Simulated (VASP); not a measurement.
# GaCo (P4/mmm) in VASP: a series of runs, part 2 of 2

VASP 6.6.1. Earlier steps stand in the parts before.

### 5 Single point, PBEsol (strain +0.080 along x and y, -0.040 along z)

INCAR reads:

```
SYSTEM = GaCo
PREC = Accurate
ENCUT = 520
EDIFF = 1E-7
ISMEAR = 0
SIGMA = 0.15
LREAL = .FALSE.
LASPH = .TRUE.
NELM = 60
ALGO = Fast
ISIF = 2
LWAVE = .FALSE.
LCHARG = .FALSE.
GGA = PS
NBANDS = 18
```

KPOINTS reads:

```
Automatic mesh
0
G
  16 16 16
  0 0 0
```

POSCAR reads:

```
GaCo
1.0
    3.1137480000      0.0000000000      0.0000000000
    0.0000000000      3.1137480000      0.0000000000
    0.0000000000      0.0000000000      2.7677760000
Ga Co
1 1
Direct
    0.5000000000      0.5000000000      0.5000000000
    0.0000000000      0.0000000000      0.0000000000
```

Potentials or basis: VASP PAW PBE potentials, release 64 (Ga_d, Co).

On the command line:

```bash
$ cat potpaw_PBE.64/Ga_d/POTCAR potpaw_PBE.64/Co/POTCAR > POTCAR
$ mpirun -np 1 vasp_std > vasp.out
```

OUTCAR:

```text
SYSTEM = GaCo
   PREC = Accurate
   ENCUT = 520
   EDIFF = 1E-7
   ISMEAR = 0
   LREAL = .FALSE.
   LASPH = .TRUE.
   NELM = 60
   ISIF = 2
   GGA = PS

 ion  position               nearest neighbor table
   1  0.500  0.500  0.500-   2 2.60   2 2.60   2 2.60   2 2.60   2 2.60   2 2.60   2 2.60   2 2.60

   2  0.000  0.000  0.000-   1 2.60   1 2.60   1 2.60   1 2.60   1 2.60   1 2.60   1 2.60   1 2.60

  LATTYP: Found a simple tetragonal cell.
 ALAT       =     3.1137480000
 C/A-ratio  =     0.8888888889

  Lattice vectors:

 A1 = (   3.1137480000,   0.0000000000,   0.0000000000)
 A2 = (   0.0000000000,   3.1137480000,   0.0000000000)
 A3 = (   0.0000000000,   0.0000000000,   2.7677760000)

Analysis of symmetry for initial positions (statically):
=====================================================================
 Subroutine PRICEL returns:
 Original cell was already a primitive cell.

 Routine SETGRP: Setting up the symmetry group for a
 simple tetragonal supercell.

 Subroutine GETGRP returns: Found 16 space group operations
 (whereof 16 operations were pure point group operations)
 out of a pool of 16 trial point group operations.

The static configuration has the point symmetry D_4h.

Analysis of symmetry for dynamics (positions and initial velocities):
=====================================================================
[... 157 lines left out ...]

  energy without entropy =      -11.39261227  energy(sigma->0) =      -11.40316795

 E-fermi :   7.9750     XC(G=0): -12.6698

 val. band max:        7.9722143683   @ k =   0.5000   0.0625   0.3125
 cond. band min:       7.9753324860   @ k =   0.5000   0.3125   0.1250
 fundamental gap:      0.0031181177
 Fermi energy:         7.9749793932

 k-point     1 :       0.0000    0.0000    0.0000
  band No.  band energies     occupation
      1      -6.9262      2.00000
      2      -6.7914      2.00000
      3      -6.6127      2.00000
      4      -6.5670      2.00000
      5      -6.5670      2.00000
      6      -3.0678      2.00000
[... 481 lines left out ...]
      5      -6.5658      2.00000
      6       0.3100      2.00000
[... 10 lines left out ...]
     17      22.6182      0.00000
     18      22.7395      0.00000

 [... further k-points ...]
[... 5 lines left out ...]
  --------------------------------------------------------------------------------------
  -------------------------------------------------------------------------------------
  Total       -4.0679297     -4.0679297     -2.2911240      0.0000000      0.0000000      0.0000000
  in kB     -242.8768721   -242.8768721   -136.7921927      0.0000000      0.0000000      0.0000000
  external PRESSURE =    -207.5153123 kB  Pullay stress =       0.0000000 kB

 VOLUME and BASIS-vectors are now :
 -----------------------------------------------------------------------------
  energy-cutoff  :      520.00
  volume of cell :       26.83
      direct lattice vectors                 reciprocal lattice vectors
     3.113748000  0.000000000  0.000000000     0.321156368  0.000000000  0.000000000
     0.000000000  3.113748000  0.000000000     0.000000000  0.321156368  0.000000000
     0.000000000  0.000000000  2.767776000     0.000000000  0.000000000  0.361300915

 POSITION                                       TOTAL-FORCE (eV/Angst)
 -----------------------------------------------------------------------------------
      1.55687      1.55687      1.38389         0.000000      0.000000      0.000000
      0.00000      0.00000      0.00000         0.000000      0.000000      0.000000
 -----------------------------------------------------------------------------------
    total drift:                                0.000000     -0.000000     -0.000000

  FREE ENERGIE OF THE ION-ELECTRON SYSTEM (eV)
  ---------------------------------------------------
  free  energy   TOTEN  =       -11.4137236202 eV

  energy  without entropy=      -11.3926122747  energy(sigma->0) =      -11.40316795
```

stdout:

```text
POSCAR found type information on POSCAR GaCo
 POSCAR found :  2 types and       2 ions
 scaLAPACK will be used
 -----------------------------------------------------------------------------
|                                                                             |
|                                                                             |
|     You enforced a specific xc type in the INCAR file but a different       |
|     I HOPE YOU KNOW WHAT YOU ARE DOING!                                     |
|                                                                             |
 -----------------------------------------------------------------------------

 LDA part: xc-table for (Slater+PW92), standard interpolation
 POSCAR, INCAR and KPOINTS ok, starting setup
 FFT: planning ... GRIDC
 FFT: planning ... GRID_SOFT
 FFT: planning ... GRID
 WAVECAR not read
 entering main loop
 num prob RMM:  18    -0.114137236202E+02   -0.94051E-07   -0.92294E-07 17542   0.584E-03
```

It took 2.9 min on 1 thread of AMD EPYC 7R13 (Zen 3), shared host; peak memory 0.28 GiB.

Results:

```yaml
Free_energy: -11.4137 eV
Pressure: -20.8 GPa
Band_gap_on_the_k_mesh: zero (bands 11 and 12 overlap by 1.35 eV)
```

Caveat: the cell differs from its parent crystal (strain +0.080 along x and y, -0.040 along z); the cell stands under tension; the PAW data sets were made with another functional, which shifts forces and pressure a little; the run has no spin polarisation.

### 6 The runs side by side

```csv
cell,further INCAR settings,gap on the mesh (eV),pressure (GPa)
"a = 2.768, b = 2.768, c = 3.114 Å, 2 atoms",ALGO = Fast; EDIFF = 1e-06; NBANDS = 18,none,-6.8
"a = 2.998, b = 2.998, c = 2.652 Å, 2 atoms",ALGO = Fast; EDIFF = 1e-06; NBANDS = 18,none,-5.8
"a = 3.114, b = 3.114, c = 2.652 Å, 2 atoms",ALGO = Fast; EDIFF = 1e-06; NBANDS = 18,none,-15.5
"a = 3.114, b = 3.114, c = 2.768 Å, 2 atoms",ALGO = Fast; EDIFF = 1e-07; NBANDS = 18,none,-20.8
```

Alike in all rows: task single point; level PBEsol; potentials or basis VASP PAW PBE potentials, release 64 (Ga_d, Co); no spin polarisation; k mesh 16 × 16 × 16; cutoff (eV) 520; smearing gaussian 0.15 eV.

Caveats: the cell stands under tension; the PAW data sets were made with another functional, which shifts forces and pressure a little; the run has no spin polarisation.

Total energies depend on the potentials used, so only differences within one code and one set of settings carry meaning.
